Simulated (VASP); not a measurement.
# MoSe (P3m1) in VASP: a series of runs

Aim: see how the results for MoSe move with the level of theory and the settings. Levels: PBEsol+D3(BJ), PBEsol+D4. Tasks: relaxation of cell and atoms.

All numbers are computed with VASP 6.6.1; they aren't measurements. Logs are shortened: lines on timing, memory, paths and dates and some standing lists are left out, and cuts for length are marked.

### Step 1. The cell of the first run

It takes space group P3m1 (No. 156, trigonal). The conventional cell has a = 3.471 Å, b = 3.471 Å, c = 4.373 Å, α = 90.00°, β = 90.00°, γ = 120.00°. Within 2.7 Å of Mo (site symmetry 3m) lie 3 Se at 2.04 Å. Within 2.7 Å of Se (site symmetry 3m) lie 3 Mo at 2.04 Å.

### Step 2. Relaxation of cell and atoms, PBEsol+D3(BJ)

The input, INCAR:

```
SYSTEM = MoSe
ALGO = All ; EDIFF = 1E-7
EDIFFG = -0.01 ; ENCUT = 500
GGA = PS ; GGA_COMPAT = .FALSE.
IBRION = 2 ; ISEARCH = 1
ISIF = 3 ; ISMEAR = -1
IVDW = 12 ; KPAR = 4
LASPH = .TRUE. ; LCHARG = .FALSE.
LREAL = .FALSE. ; LWAVE = .FALSE.
NELM = 300 ; NELMIN = 4
NSW = 60 ; PREC = Accurate
SIGMA = 0.05
```

The input, KPOINTS:

```
k-points
0
G
  9 9 6
  0 0 0
```

The input, POSCAR:

```
MoSe
1.0
    3.4706685900      0.0000000000      0.0000000000
   -1.7353343000      3.0056871700      0.0000000000
    0.0000000000      0.0000000000      4.3727953400
Mo Se
1 1
Direct
    0.6666666700      0.3333333300      0.0254445500
    0.3333333300      0.6666666700      0.1184304700
```

Potentials or basis: VASP PAW PBE potentials, release 64 (Mo_sv, Se).

Run with:

```sh
cat potpaw_PBE.64/Mo_sv/POTCAR potpaw_PBE.64/Se/POTCAR > POTCAR
mpirun -np 4 vasp_std > vasp.out
```

OUTCAR:

```text
SYSTEM = MoSe
   EDIFF = 1E-7
   EDIFFG = -0.01
   ENCUT = 500
   GGA = PS
   IBRION = 2
   ISIF = 3
   ISMEAR = -1
   IVDW = 12
   LASPH = .TRUE.
   LREAL = .FALSE.
   NELM = 300
   NELMIN = 4
   NSW = 60
   PREC = Accurate
 IVDW          = 12

 ion  position               nearest neighbor table
   1  0.667  0.333  0.025-   2 2.04   2 2.04   2 2.04
   2  0.333  0.667  0.118-   1 2.04   1 2.04   1 2.04

  LATTYP: Found a hexagonal cell.
 ALAT       =     3.4706685900
 C/A-ratio  =     1.2599288081

  Lattice vectors:

 A1 = (   3.4706685900,   0.0000000000,   0.0000000000)
 A2 = (  -1.7353343000,   3.0056871700,   0.0000000000)
 A3 = (   0.0000000000,   0.0000000000,   4.3727953400)

Analysis of symmetry for initial positions (statically):
=====================================================================
 Subroutine PRICEL returns:
 Original cell was already a primitive cell.

 Routine SETGRP: Setting up the symmetry group for a
 hexagonal supercell.

 Subroutine GETGRP returns: Found  6 space group operations
 (whereof  6 operations were pure point group operations)
 out of a pool of 24 trial point group operations.

The static configuration has the point symmetry C_3v.

Analysis of symmetry for dynamics (positions and initial velocities):
=====================================================================
 Subroutine PRICEL returns:
 Original cell was already a primitive cell.

 Routine SETGRP: Setting up the symmetry group for a
 hexagonal supercell.

 Subroutine GETGRP returns: Found  6 space group operations
 (whereof  6 operations were pure point group operations)
 out of a pool of 24 trial point group operations.

The dynamic configuration has the point symmetry C_3v.

 Subroutine INISYM returns: Found  6 space group operations
 (whereof  6 operations are pure point group operations),
 and found     1 'primitive' translations

----------------------------------------------------------------------------------------

                                     Primitive cell

  volume of cell :      45.6159

  direct lattice vectors                    reciprocal lattice vectors
     3.470668590  0.000000000  0.000000000     0.288128922  0.166351311  0.000000000
    -1.735334300  3.005687170  0.000000000     0.000000000  0.332702621  0.000000000
     0.000000000  0.000000000  4.372795340     0.000000000  0.000000000  0.228686669

  length of vectors
     3.470668590  3.470668595  4.372795340     0.332702622  0.332702621  0.228686669

  position of ions in fractional coordinates (direct lattice)
     0.666666670  0.333333330  0.025444550
     0.333333330  0.666666670  0.118430470

  ion indices of the primitive-cell ions
   primitive index   ion index
                 1           1
                 2           2

----------------------------------------------------------------------------------------

 KPOINTS: k-points

Automatic generation of k-mesh.
 Grid dimensions read from file:
 generate k-points for:    9    9    6

 Generating k-lattice:

  Cartesian coordinates                     Fractional coordinates (reciprocal lattice)
     0.032014325  0.018483479  0.000000000     0.111111111  0.000000000  0.000000000
     0.000000000  0.036966958  0.000000000     0.000000000  0.111111111  0.000000000
     0.000000000  0.000000000  0.038114445     0.000000000  0.000000000  0.166666667

  Length of vectors
     0.036966958  0.036966958  0.038114445

  Shift w.r.t. Gamma in fractional coordinates (k-lattice)
     0.000000000  0.000000000  0.000000000

 Subroutine IBZKPT returns following result:
 ===========================================

 Found     62 irreducible k-points:

 Following reciprocal coordinates:
            Coordinates               Weight
  0.000000  0.000000  0.000000      1.000000
  0.111111 -0.000000  0.000000      6.000000
  0.222222  0.000000  0.000000      6.000000
  0.333333  0.000000  0.000000      6.000000
  0.444444  0.000000  0.000000      6.000000
  0.111111  0.111111  0.000000      6.000000
[... 16 lines left out ...]
  0.222222  0.111111  0.166667     12.000000
 -0.111111  0.333333  0.166667     12.000000
 [... further k-points ...]
   k-points           NKPTS =     62   k-points in BZ     NKDIM =     62   number of bands    NBANDS=     14
   number of dos      NEDOS =    301   number of ions     NIONS =      2
   total plane-waves  NPLWV =  25088
   dimension x,y,z NGX =    28 NGY =   28 NGZ =   32
   dimension x,y,z NGXF=    56 NGYF=   56 NGZF=   64
   ions per type =               1   1
   NGX,Y,Z   is equivalent  to a cutoff of  13.41, 13.41, 12.17 a.u.
   NGXF,Y,Z  is equivalent  to a cutoff of  26.82, 26.82, 24.33 a.u.
 SYSTEM =  MoSe
   PREC   = accura    normal or accurate (medium, high low for compatibility)
   ISTART =      0    job   : 0-new  1-cont  2-samecut
   ICHARG =      2    charge: 1-file 2-atom 10-const
   ISPIN  =      1    spin polarized calculation?
   LNONCOLLINEAR =      F non collinear calculations
   LSORBIT =      F    spin-orbit coupling
   LASPH  =      T    aspherical Exc in radial PAW
   ENCUT  =  500.0 eV  36.75 Ry    6.06 a.u.   6.33  6.33  7.97*2*pi/ulx,y,z
   NELM   =    300;   NELMIN=  4; NELMDL= -5     # of ELM steps
   EDIFF  = 0.1E-06   stopping-criterion for ELM
   LREAL  =      F    real-space projection
   EDIFFG = -.1E-01   stopping-criterion for IOM
   NSW    =     60    number of steps for IOM
   IBRION =      2    ionic relax: 0-MD 1-quasi-New 2-CG
   NFREE  =      1    steps in history (QN), initial steepest desc. (CG)
   ISIF   =      3    stress and relaxation
   ISYM   =      2    0-nonsym 1-usesym 2-fastsym
   POTIM  = 0.5000    time-step for ionic-motion
   TEBEG  =    0.0;   TEEND  =   0.0 temperature during run
   PSTRESS=    0.0 pullay stress
   NELECT =      20.0000    total number of electrons
   NUPDOWN=      -1.0000    fix difference up-down
   EMIN   =  10.00;   EMAX   =-10.00  energy-range for DOS
   EFERMI =   0.00;   METHOD = LEGACY
   ISMEAR =    -1;   SIGMA  =   0.05  broadening in eV -4-tet -1-fermi 0-gaus
   EFERMI_NEDOS =   21; number of points for ismear=-14 and -15
   IALGO  =     58    algorithm
   IMIX   =      4    mixing-type and parameters
     AMIX     =   0.40;   BMIX     =  1.00
     AMIX_MAG =   1.60;   BMIX_MAG =  1.00
  volume/ion in A,a.u.               =      22.81       153.92
  Fermi-wavevector in a.u.,A,eV,Ry     =   1.243692  2.350237 21.045077  1.546770
  Thomas-Fermi vector in A             =   2.377991
   LORBIT       =      0    0 simple, 1 ext, 2 COOP (PROOUT), +10 PAW based schemes
   GGA     = PS    functional components
   LHFCALC =     F    Hartree Fock is set to
   AEXX    =    0.0000 exact exchange contribution
   IVDW    =    12    specifies the selected vdW correction
   LEPSILON=     F    determine dielectric tensor
   LRPA    =     F    only Hartree local field effects (RPA)
 conjugate gradient relaxation of ions
 non-spin polarized calculation
  energy-cutoff  :      500.00
  volume of cell :       45.62
 maximum number of plane-waves:      1172
 NGX is ok and might be reduce to    28

--------------------------------------- Ionic step        1  -------------------------------------------

 number of electron      20.0000000 magnetization

 Free energy of the ion-electron system (eV)
  ---------------------------------------------------
  ext. energy  EPLUGINS =         0.00000000
  ---------------------------------------------------
  free energy    TOTEN  =        -9.24857021 eV

  energy without entropy =       -9.21160745  energy(sigma->0) =       -9.23008883

 E-fermi :   5.4634     XC(G=0):  -9.9739

 val. band max:        5.4559593612   @ k =  -0.2222  -0.4444   0.1667
 cond. band min:       5.4727487257   @ k =   0.3333   0.0000   0.5000
 fundamental gap:      0.0167893645
 Fermi energy:         5.4633501340

 k-point     1 :       0.0000    0.0000    0.0000
  band No.  band energies     occupation
      1     -54.5395      2.00000
      2     -29.1676      2.00000
      3     -29.1676      2.00000
      4     -28.5304      2.00000
      5      -9.8631      2.00000
      6      -0.8666      2.00000
      7      -0.8666      2.00000
      8       0.9208      2.00000
      9       4.6921      2.00000
     10       5.6076      0.10576
     11       5.6076      0.10576
     12       9.9503      0.00000
[... 1745 lines left out ...]
  band No.  band energies     occupation
      1     -50.7462      2.00000
      2     -25.1580      2.00000
      3     -25.1136      2.00000
      4     -24.4126      2.00000
      5      -6.2627      2.00000
      6       2.9089      2.00000
      7       4.0964      2.00000
      8       6.9214      2.00000
      9       8.5889      2.00000
     10       9.6106      1.99945
     11      10.6672      0.00000
     12      12.1286      0.00000
     13      12.7909      0.00000
     14      14.6834      0.00000

 [... further k-points ...]

[... ionic steps 4 to 51 ...]

--------------------------------------- Ionic step       52  -------------------------------------------

 number of electron      20.0000000 magnetization

------------------------ aborting loop because EDIFF is reached ----------------------------------------

 Edisp (eV)   -1.16220

 E8    (eV) :    -0.7801
[... 69 lines left out ...]
  energy  without entropy=      -15.5683290980  energy(sigma->0) =      -15.57714959

--------------------------------------- Ionic step       54  -------------------------------------------

 number of electron      20.0000000 magnetization

 Free energy of the ion-electron system (eV)
  ---------------------------------------------------
  ext. energy  EPLUGINS =         0.00000000
  ---------------------------------------------------
  free energy    TOTEN  =       -14.42402115 eV

  energy without entropy =      -14.40638925  energy(sigma->0) =      -14.41520520

 E-fermi :   7.8726     XC(G=0): -11.1768

 val. band max:        7.8445337670   @ k =   0.2222   0.0000   0.1667
 cond. band min:       7.8764978270   @ k =   0.0000   0.0000   0.1667
 fundamental gap:      0.0319640600
 Fermi energy:         7.8726204292

 k-point     1 :       0.0000    0.0000    0.0000
  band No.  band energies     occupation
      1     -53.0452      2.00000
      2     -27.2788      2.00000
      3     -27.2788      2.00000
      4     -26.5592      2.00000
      5      -8.2338      2.00000
      6       1.8070      2.00000
      7       1.8070      2.00000
      8       4.1352      2.00000
      9       8.4737      0.00001
     10       9.4171      0.00000
     11       9.4171      0.00000
     12      10.8456      0.00000
[... 426 lines left out ...]
  FREE ENERGIE OF THE ION-ELECTRON SYSTEM (eV)
  ---------------------------------------------------
  free  energy   TOTEN  =       -15.5859753821 eV

  energy  without entropy=      -15.5683434179  energy(sigma->0) =      -15.57715940

 reached required accuracy - stopping structural energy minimisation
```

It took 28 min on 4 MPI ranks of Intel Xeon Platinum 8259CL at 2.50GHz (Skylake/Cascade Lake), shared host; peak memory 0.23 GiB.

Results:

* Free energy: -15.5860 eV
* Relaxed volume: 19.76 Å³/atom
* Relaxed cell: a = 4.117 Å, b = 4.117 Å, c = 2.692 Å, α = 90.00°, β = 90.00°, γ = 120.00°
* Space group after relaxing (to 0.1 Å): P3m1 (No. 156)
* Pressure after relaxing: 0.0 GPa
* Largest force after relaxing: 0.005 eV/Å
* Band gap on the k mesh: zero (bands 10 and 11 overlap by 2.03 eV)
* Dispersion energy per atom: -0.581 eV

Forces on the atoms (eV/Å):
```
Mo   0.000  0.000 -0.005
Se   0.000  0.000  0.005
```

Final structure:
```cif
data_structure
_symmetry_space_group_name_H-M 'P 1'
_symmetry_Int_Tables_number 1
_cell_length_a 4.1174
_cell_length_b 4.1174
_cell_length_c 2.6922
_cell_angle_alpha 90.000
_cell_angle_beta 90.000
_cell_angle_gamma 120.000
_cell_volume 39.53
loop_
_atom_site_label
_atom_site_type_symbol
_atom_site_fract_x
_atom_site_fract_y
_atom_site_fract_z
_atom_site_occupancy
Mo1 Mo 0.66667 0.33333 0.98154 1
Se1 Se 0.33333 0.66667 0.16234 1
```

Caveat: a cell axis changed by over 15 % at a fixed basis, so the end point is rough; the PAW data sets were made with another functional, which shifts forces and pressure a little.

### Step 3. Relaxation of cell and atoms, PBEsol+D4

The input, INCAR:

```
PREC = Accurate
ENCUT = 500
EDIFF = 1E-7
ISMEAR = -1
SIGMA = 0.05
LREAL = False
LASPH = True
NELM = 300
ALGO = All
ISIF = 3
LWAVE = False
LCHARG = False
GGA = PS
IVDW = 13
IBRION = 2
NSW = 60
EDIFFG = -0.01
GGA_COMPAT = False
NELMIN = 4
ISEARCH = 1
KPAR = 4
```

The input, KPOINTS:

```
regular mesh
0
Gamma
  9 9 6
```

POSCAR is that of step 2.

Potentials or basis: VASP PAW PBE potentials, release 64 (Mo_sv, Se).

Run with:

```sh
cat potpaw_PBE.64/Mo_sv/POTCAR potpaw_PBE.64/Se/POTCAR > POTCAR
mpirun -np 4 vasp_std > vasp.out
```

Wall time 20 min (4 MPI ranks of AMD EPYC 7R43 (Zen 3), shared host); peak memory 0.2 GiB.

The run converged. Its results:

| Quantity | Value |
| --- | --- |
| Free energy | -16.2893 eV |
| Relaxed volume | 15.73 Å³/atom |
| Relaxed cell | a = 3.159 Å, b = 3.159 Å, c = 3.641 Å, α = 90.00°, β = 90.00°, γ = 120.00° |
| Space group after relaxing (to 0.1 Å) | P-6m2 (No. 187) |
| Pressure after relaxing | 0.0 GPa |
| Largest force after relaxing | 0.007 eV/Å |
| Band gap on the k mesh | zero (bands 10 and 11 overlap by 2.17 eV) |
| Dispersion energy per atom | -0.344 eV |

Forces on the atoms (eV/Å):
```
Mo   0.000  0.000 -0.007
Se   0.000  0.000  0.007
```

Final structure:
```yaml
crystal:
  lattice:
    - [3.15853, 0.00000, 0.00000]
    - [-1.57926, 2.73537, 0.00000]
    - [0.00000, 0.00000, 3.64059]
  atoms:
    - { symbol: Mo, position: [0.66667, 0.33333, 0.82204] }
    - { symbol: Se, position: [0.33333, 0.66667, 0.32183] }
```

Levels at points of the mesh, in eV from the Fermi level:
```csv
k point,band 8,band 9,band 10,band 11,band 12,band 13
"(0.00, 0.00, 0.00)",-3.27,-3.27,-0.12,-0.12,2.13,2.13
"(0.00, 0.00, 0.50)",-2.60,-1.67,-1.67,-1.25,1.81,1.81
```

Caveat: the volume moved by over 15 % at a fixed basis, so the end points are rough; the PAW data sets were made with another functional, which shifts forces and pressure a little.

The gap in the log of VASP goes by the Fermi energy; the results here count the filled bands.